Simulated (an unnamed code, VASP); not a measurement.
# Two plane-wave programs on CaSe

Contents of INCAR:

```
PREC = Accurate
ENCUT = 520
EDIFF = 1E-8
ISMEAR = -1
SIGMA = 0.03
LREAL = False
LASPH = True
NELM = 100
ALGO = Normal
ISIF = 2
LWAVE = False
LCHARG = False
LEFG = True
NBANDS = 15
```

Contents of KPOINTS:

```
Automatic mesh
0
Gamma
  9 9 9
```

File POSCAR:

```
CaSe
1.0
    0.0000000000      2.9852016162      2.9405357242
    2.9852016162      0.0000000000      2.9405357242
    2.9852016162      2.9852016162      0.0000000000
Ca Se
1 1
Direct
    0.0000000000      0.0000000000      0.0000000000
    0.5000000000      0.5000000000      0.5000000000
```

Input for the unnamed code:

```yaml
crystal:
  lattice:
    - [0.0, 2.9852016162, 2.9405357242]
    - [2.9852016162, 0.0, 2.9405357242]
    - [2.9852016162, 2.9852016162, 0.0]
  atoms:
    - { symbol: Ca, position: [0.0, 0.0, 0.0] }
    - { symbol: Se, position: [0.5, 0.5, 0.5] }
kpoints:
  mp_grid: { grid: [9, 9, 9] }
scf:
  occupations: { method: fermi_dirac, width: 0.03 }
hamiltonian:
  xc: lda
  pseudopotentials: { kind: paw }
output:
  forces: true
  stress: true
  eigenvalues: true
  efg: { contact_densities: true }
```

Change from the starting cell: z stretched by -1 % at fixed volume, PAW files.

Alike in both runs: task electric field gradients; functional LDA; k mesh 9 × 9 × 9; occupations fermi-dirac, width 0.03 eV; no spin polarisation.

```csv
,VASP,unnamed code
version,VASP 6.6.1,unnamed code
potentials or method,"VASP PAW LDA potentials, release 64 (Ca_sv, Se)","PAW with the unnamed code's default frozen-core files, scalar-relativistic"
plane-wave cutoff (eV),520,420
valence electrons in the cell,16,26
```

The unnamed code gave:

| Property | Result |
| --- | --- |
| gap on the k mesh at the Fermi level (eV) | 1.94 |
| pressure (GPa) | -3.7 |
| traceless stress, the component that is largest in VASP (GPa) | 0.79 |
| size of Vzz on the site where it differs most (V/Å²) | 4.9 |

Question: Estimate VASP's values.

Answer: gap on the k mesh at the Fermi level (eV): 1.92; pressure (GPa): -3.5; traceless stress, the component that is largest in VASP (GPa): 0.81; size of Vzz on the site where it differs most (V/Å²): 5.2.

LDA's correlation is that of Perdew and Zunger in VASP and of Perdew and Wang (1992) in the unnamed code. VASP's potentials hold 16 valence electrons a cell and the unnamed code's 26, so a difference there can come from the potentials and not from the codes.

Cost of the runs:

- unnamed code: 4.5 s of wall time on 1 thread of an Arm Neoverse V1, started by `dft run input.yaml --threads 1 --pin off --max-ram 2048MiB --backend cpu --events-out ev --progress --plain --runs-dir out`.

Each run was timed once on a shared host, so it is rough. A time includes anything else that the run computed. The unnamed code was a development build. These times show the scale of the cost.
